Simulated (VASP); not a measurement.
# TePb (Fm-3m) in VASP: a series of runs

TePb is run at these levels: PBE+D3(BJ); tasks: single point.

Program: VASP 6.6.1. These are calculated values, not measurements. Logs are shortened: lines on timing, memory, paths and dates and some standing lists are left out, and cuts for length are marked.

### Step 1. The cell of the first run

The structure is cubic, space group Fm-3m (No. 225). Conventional cell: a = 6.383 Å, b = 6.383 Å, c = 6.383 Å, α = 90.00°, β = 90.00°, γ = 90.00°. Te (site symmetry m-3m) has 6 Pb at 3.19 Å within 4.2 Å. Within 4.2 Å of Pb (site symmetry m-3m) lie 6 Te at 3.19 Å.

### Step 2. Single point, PBE+D3(BJ) (32.51 Å³/atom)

INCAR

```
SYSTEM = TePb
ALGO = Normal
EDIFF = 1E-6
ENCUT = 500
GGA = PE
GGA_COMPAT = .False.
ISIF = 2
ISMEAR = 0
IVDW = 12
LASPH = .True.
LCHARG = .True.
LELF = .True.
LREAL = .False.
LVHAR = .True.
LWAVE = .False.
NBANDS = 17
NELM = 120
PREC = Accurate
SIGMA = 0.05
```

KPOINTS

```
k-points
0
Gamma
  10 10 10
  0 0 0
```

POSCAR

```
TePb
1.0
    0.0000000000      3.1915766077      3.1915766077
    3.1915766077      0.0000000000      3.1915766077
    3.1915766077      3.1915766077      0.0000000000
Te Pb
1 1
Direct
    0.5000000000      0.5000000000      0.5000000000
    0.0000000000      0.0000000000      0.0000000000
```

Potentials or basis: VASP PAW PBE potentials, release 64 (Te, Pb_d).

Command:

```sh
$ cat potpaw_PBE.64/Te/POTCAR potpaw_PBE.64/Pb_d/POTCAR > POTCAR
$ mpirun -np 1 vasp_std > vasp.out
```

OUTCAR:

```text
SYSTEM = TePb
   EDIFF = 1E-6
   ENCUT = 500
   GGA = PE
   ISIF = 2
   ISMEAR = 0
   IVDW = 12
   LASPH = .True.
   LREAL = .False.
   NELM = 120
   PREC = Accurate
 IVDW          = 12

 ion  position               nearest neighbor table
   1  0.500  0.500  0.500-   2 3.19   2 3.19   2 3.19   2 3.19   2 3.19   2 3.19
   2  0.000  0.000  0.000-   1 3.19   1 3.19   1 3.19   1 3.19   1 3.19   1 3.19

  LATTYP: Found a face centered cubic cell.
 ALAT       =     6.3831532154

  Lattice vectors:

 A1 = (   0.0000000000,   3.1915766077,   3.1915766077)
 A2 = (   3.1915766077,   0.0000000000,   3.1915766077)
 A3 = (   3.1915766077,   3.1915766077,   0.0000000000)

Analysis of symmetry for initial positions (statically):
=====================================================================
 Subroutine PRICEL returns:
 Original cell was already a primitive cell.

 Routine SETGRP: Setting up the symmetry group for a
 face centered cubic supercell.

 Subroutine GETGRP returns: Found 48 space group operations
 (whereof 48 operations were pure point group operations)
 out of a pool of 48 trial point group operations.

The static configuration has the point symmetry O_h .

Analysis of symmetry for dynamics (positions and initial velocities):
=====================================================================
 Subroutine PRICEL returns:
 Original cell was already a primitive cell.

 Routine SETGRP: Setting up the symmetry group for a
 face centered cubic supercell.

 Subroutine GETGRP returns: Found 48 space group operations
 (whereof 48 operations were pure point group operations)
 out of a pool of 48 trial point group operations.

The dynamic configuration has the point symmetry O_h .

 Subroutine INISYM returns: Found 48 space group operations
 (whereof 48 operations are pure point group operations),
 and found     1 'primitive' translations

----------------------------------------------------------------------------------------

                                     Primitive cell

  volume of cell :      65.0198

  direct lattice vectors                    reciprocal lattice vectors
     0.000000000  3.191576608  3.191576608    -0.156662384  0.156662384  0.156662384
     3.191576608  0.000000000  3.191576608     0.156662384 -0.156662384  0.156662384
     3.191576608  3.191576608  0.000000000     0.156662384  0.156662384 -0.156662384

  length of vectors
     4.513570924  4.513570924  4.513570924     0.271347209  0.271347209  0.271347209

  position of ions in fractional coordinates (direct lattice)
     0.500000000  0.500000000  0.500000000
     0.000000000  0.000000000  0.000000000

  ion indices of the primitive-cell ions
   primitive index   ion index
                 1           1
                 2           2

----------------------------------------------------------------------------------------

 KPOINTS: k-points

Automatic generation of k-mesh.
 Grid dimensions read from file:
 generate k-points for:   10   10   10

 Generating k-lattice:

  Cartesian coordinates                     Fractional coordinates (reciprocal lattice)
    -0.015666238  0.015666238  0.015666238     0.100000000  0.000000000  0.000000000
     0.015666238 -0.015666238  0.015666238     0.000000000  0.100000000  0.000000000
     0.015666238  0.015666238 -0.015666238     0.000000000  0.000000000  0.100000000

  Length of vectors
     0.027134721  0.027134721  0.027134721

  Shift w.r.t. Gamma in fractional coordinates (k-lattice)
     0.000000000  0.000000000  0.000000000

 Subroutine IBZKPT returns following result:
 ===========================================

 Found     47 irreducible k-points:

 Following reciprocal coordinates:
            Coordinates               Weight
  0.000000  0.000000  0.000000      1.000000
  0.100000  0.000000  0.000000      8.000000
  0.200000  0.000000  0.000000      8.000000
  0.300000  0.000000  0.000000      8.000000
  0.400000  0.000000  0.000000      8.000000
  0.500000  0.000000  0.000000      4.000000
[... 16 lines left out ...]
  0.300000  0.300000  0.000000      6.000000
  0.400000  0.300000  0.000000     24.000000
 [... further k-points ...]
   k-points           NKPTS =     47   k-points in BZ     NKDIM =     47   number of bands    NBANDS=     17
   number of dos      NEDOS =    301   number of ions     NIONS =      2
   total plane-waves  NPLWV =  46656
   dimension x,y,z NGX =    36 NGY =   36 NGZ =   36
   dimension x,y,z NGXF=    72 NGYF=   72 NGZF=   72
   ions per type =               1   1
   NGX,Y,Z   is equivalent  to a cutoff of  13.26, 13.26, 13.26 a.u.
   NGXF,Y,Z  is equivalent  to a cutoff of  26.52, 26.52, 26.52 a.u.
 SYSTEM =  TePb
   PREC   = accura    normal or accurate (medium, high low for compatibility)
   ISTART =      0    job   : 0-new  1-cont  2-samecut
   ICHARG =      2    charge: 1-file 2-atom 10-const
   ISPIN  =      1    spin polarized calculation?
   LNONCOLLINEAR =      F non collinear calculations
   LSORBIT =      F    spin-orbit coupling
   LASPH  =      T    aspherical Exc in radial PAW
   ENCUT  =  500.0 eV  36.75 Ry    6.06 a.u.   8.23  8.23  8.23*2*pi/ulx,y,z
   NELM   =    120;   NELMIN=  2; NELMDL= -5     # of ELM steps
   EDIFF  = 0.1E-05   stopping-criterion for ELM
   LREAL  =      F    real-space projection
   EDIFFG = 0.1E-04   stopping-criterion for IOM
   NSW    =      0    number of steps for IOM
   IBRION =     -1    ionic relax: 0-MD 1-quasi-New 2-CG
   NFREE  =      0    steps in history (QN), initial steepest desc. (CG)
   ISIF   =      2    stress and relaxation
   ISYM   =      2    0-nonsym 1-usesym 2-fastsym
   POTIM  = 0.5000    time-step for ionic-motion
   TEBEG  =    0.0;   TEEND  =   0.0 temperature during run
   PSTRESS=    0.0 pullay stress
   NELECT =      20.0000    total number of electrons
   NUPDOWN=      -1.0000    fix difference up-down
   EMIN   =  10.00;   EMAX   =-10.00  energy-range for DOS
   EFERMI =   0.00;   METHOD = LEGACY
   ISMEAR =     0;   SIGMA  =   0.05  broadening in eV -4-tet -1-fermi 0-gaus
   EFERMI_NEDOS =   21; number of points for ismear=-14 and -15
   IALGO  =     38    algorithm
   IMIX   =      4    mixing-type and parameters
     AMIX     =   0.40;   BMIX     =  1.00
     AMIX_MAG =   1.60;   BMIX_MAG =  1.00
  volume/ion in A,a.u.               =      32.51       219.39
  Fermi-wavevector in a.u.,A,eV,Ry     =   1.105103  2.088342 16.616161  1.221253
  Thomas-Fermi vector in A             =   2.241586
   LORBIT       =      0    0 simple, 1 ext, 2 COOP (PROOUT), +10 PAW based schemes
   GGA     = PE    functional components
   LHFCALC =     F    Hartree Fock is set to
   AEXX    =    0.0000 exact exchange contribution
   IVDW    =    12    specifies the selected vdW correction
   LEPSILON=     F    determine dielectric tensor
   LRPA    =     F    only Hartree local field effects (RPA)
 non-spin polarized calculation
 Gauss-broadening in eV      SIGMA  =   0.05
  energy-cutoff  :      500.00
  volume of cell :       65.02
 maximum number of plane-waves:      1676
 NGX is ok and might be reduce to    36

 number of electron      19.9999999 magnetization

 Free energy of the ion-electron system (eV)
  ---------------------------------------------------
  ext. energy  EPLUGINS =         0.00000000
  ---------------------------------------------------
  free energy    TOTEN  =        -7.45503291 eV

  energy without entropy =       -7.45503291  energy(sigma->0) =       -7.45503291

 E-fermi :   6.3453     XC(G=0):  -9.4672

 val. band max:        6.1236231360   @ k =   0.5000   0.0000   0.0000
 cond. band min:       6.7758948237   @ k =   0.5000   0.0000   0.0000
 fundamental gap:      0.6522716877
 Fermi energy:         6.3453171916

 k-point     1 :       0.0000    0.0000    0.0000
  band No.  band energies     occupation
      1     -10.6746      2.00000
      2     -10.6746      2.00000
      3     -10.6624      2.00000
      4     -10.6624      2.00000
      5     -10.6624      2.00000
      6      -6.2226      2.00000
[... 9 lines left out ...]
     16      11.8190      0.00000
     17      13.3372      0.00000

 k-point     2 :       0.1000    0.0000    0.0000
  band No.  band energies     occupation
      1     -10.6760      2.00000
      2     -10.6760      2.00000
      3     -10.6622      2.00000
      4     -10.6609      2.00000
      5     -10.6609      2.00000
      6      -6.1320      2.00000
[... 9 lines left out ...]
     16      12.0175      0.00000
     17      14.1211      0.00000

 k-point     3 :       0.2000    0.0000    0.0000
  band No.  band energies     occupation
      1     -10.6803      2.00000
      2     -10.6803      2.00000
      3     -10.6615      2.00000
      4     -10.6561      2.00000
      5     -10.6561      2.00000
      6      -5.8663      2.00000
[... 9 lines left out ...]
     16      12.5554      0.00000
     17      15.6639      0.00000

 k-point     4 :       0.3000    0.0000    0.0000
  band No.  band energies     occupation
      1     -10.6860      2.00000
      2     -10.6860      2.00000
      3     -10.6608      2.00000
      4     -10.6497      2.00000
      5     -10.6497      2.00000
      6      -5.4501      2.00000
[... 9 lines left out ...]
     16      13.3927      0.00000
     17      17.2208      0.00000

 k-point     5 :       0.4000    0.0000    0.0000
  band No.  band energies     occupation
      1     -10.6907      2.00000
      2     -10.6907      2.00000
      3     -10.6604      2.00000
      4     -10.6444      2.00000
      5     -10.6444      2.00000
      6      -4.9635      2.00000
[... 9 lines left out ...]
     16      14.4701      0.00000
     17      16.6616      0.00000

 k-point     6 :       0.5000    0.0000    0.0000
  band No.  band energies     occupation
      1     -10.6926      2.00000
      2     -10.6926      2.00000
      3     -10.6602      2.00000
      4     -10.6424      2.00000
      5     -10.6424      2.00000
      6      -4.6886      2.00000
[... 9 lines left out ...]
     16      15.3364      0.00000
     17      15.4449      0.00000

 k-point     7 :       0.1000    0.1000    0.0000
  band No.  band energies     occupation
      1     -10.6795      2.00000
      2     -10.6734      2.00000
      3     -10.6636      2.00000
      4     -10.6598      2.00000
      5     -10.6598      2.00000
      6      -6.1018      2.00000
[... 9 lines left out ...]
     16      12.3805      0.00000
     17      14.0702      0.00000

 k-point     8 :       0.2000    0.1000    0.0000
  band No.  band energies     occupation
      1     -10.6853      2.00000
      2     -10.6744      2.00000
      3     -10.6637      2.00000
      4     -10.6564      2.00000
      5     -10.6553      2.00000
      6      -5.8943      2.00000
[... 9 lines left out ...]
     16      12.9864      0.00000
     17      14.8181      0.00000
[... 203 lines left out ...]
      1     -10.7112      2.00000
      2     -10.6812      2.00000
      3     -10.6599      2.00000
      4     -10.6456      2.00000
      5     -10.6396      2.00000
      6      -4.6170      2.00000
[... 9 lines left out ...]
     16      15.5889      0.00000
     17      16.2892      0.00000

 k-point    20 :      -0.4000    0.2000    0.0000
  band No.  band energies     occupation
      1     -10.7063      2.00000
      2     -10.6858      2.00000
      3     -10.6559      2.00000
      4     -10.6471      2.00000
      5     -10.6416      2.00000
      6      -4.5289      2.00000
[... 9 lines left out ...]
     16      14.4065      0.00000
     17      17.0169      0.00000

 k-point    21 :      -0.3000    0.2000    0.0000
  band No.  band energies     occupation
      1     -10.6975      2.00000
      2     -10.6881      2.00000
      3     -10.6558      2.00000
      4     -10.6476      2.00000
      5     -10.6463      2.00000
      6      -4.8710      2.00000
[... 9 lines left out ...]
     16      14.8444      0.00000
     17      15.9902      0.00000

 k-point    22 :      -0.2000    0.2000    0.0000
  band No.  band energies     occupation
      1     -10.6881      2.00000
      2     -10.6877      2.00000
      3     -10.6589      2.00000
      4     -10.6515      2.00000
      5     -10.6482      2.00000
      6      -5.3132      2.00000
[... 9 lines left out ...]
     16      14.8504      0.00000
     17      15.3003      0.00000

 k-point    23 :       0.3000    0.3000    0.0000
  band No.  band energies     occupation
      1     -10.7184      2.00000
      2     -10.6701      2.00000
      3     -10.6661      2.00000
      4     -10.6432      2.00000
      5     -10.6432      2.00000
      6      -5.2129      2.00000
[... 9 lines left out ...]
     16      15.0462      0.00000
     17      15.4180      0.00000

 k-point    24 :       0.4000    0.3000    0.0000
  band No.  band energies     occupation
      1     -10.7279      2.00000
      2     -10.6701      2.00000
      3     -10.6669      2.00000
      4     -10.6399      2.00000
      5     -10.6387      2.00000
      6      -4.8770      2.00000
[... 9 lines left out ...]
     16      15.8040      0.00000
     17      16.3020      0.00000

 [... further k-points ...]

------------------------ aborting loop because EDIFF is reached ----------------------------------------

 Edisp (eV)   -0.83599

 E8    (eV) :    -0.4050

  FORCE on cell =-STRESS in cart. coord.  units (eV):
  Direction    XX          YY          ZZ          XY          YZ          ZX
  --------------------------------------------------------------------------------------
  -------------------------------------------------------------------------------------
  Total       0.74935     0.74935     0.74935     0.00000    -0.00000     0.00000
  in kB      18.46503    18.46503    18.46503     0.00000    -0.00000     0.00000
  external pressure =       18.47 kB  Pullay stress =        0.00 kB

 VOLUME and BASIS-vectors are now :
 -----------------------------------------------------------------------------
  energy-cutoff  :      500.00
  volume of cell :       65.02
      direct lattice vectors                 reciprocal lattice vectors
     0.000000000  3.191576608  3.191576608    -0.156662384  0.156662384  0.156662384
     3.191576608  0.000000000  3.191576608     0.156662384 -0.156662384  0.156662384
     3.191576608  3.191576608  0.000000000     0.156662384  0.156662384 -0.156662384

 POSITION                                       TOTAL-FORCE (eV/Angst)
 -----------------------------------------------------------------------------------
      3.19158      3.19158      3.19158         0.000000      0.000000     -0.000000
      0.00000      0.00000      0.00000         0.000000      0.000000      0.000000
 -----------------------------------------------------------------------------------
    total drift:                               -0.000000      0.000000      0.000000

  FREE ENERGIE OF THE ION-ELECTRON SYSTEM (eV)
  ---------------------------------------------------
  free  energy   TOTEN  =        -8.2910228896 eV

  energy  without entropy=       -8.2910228896  energy(sigma->0) =       -8.29102289
```

Wall time 59 s (1 thread of Intel Xeon 8481C, shared host); peak memory 0.23 GiB.

What came out:

- Free energy: -8.2910 eV
- Pressure: 1.8 GPa
- Band gap on the k mesh: 0.65 eV
- Dispersion energy per atom: -0.418 eV

Caveat: spin-orbit coupling is left out, which moves the levels of the heavy elements.

(Part 1 of 2 ends here.)
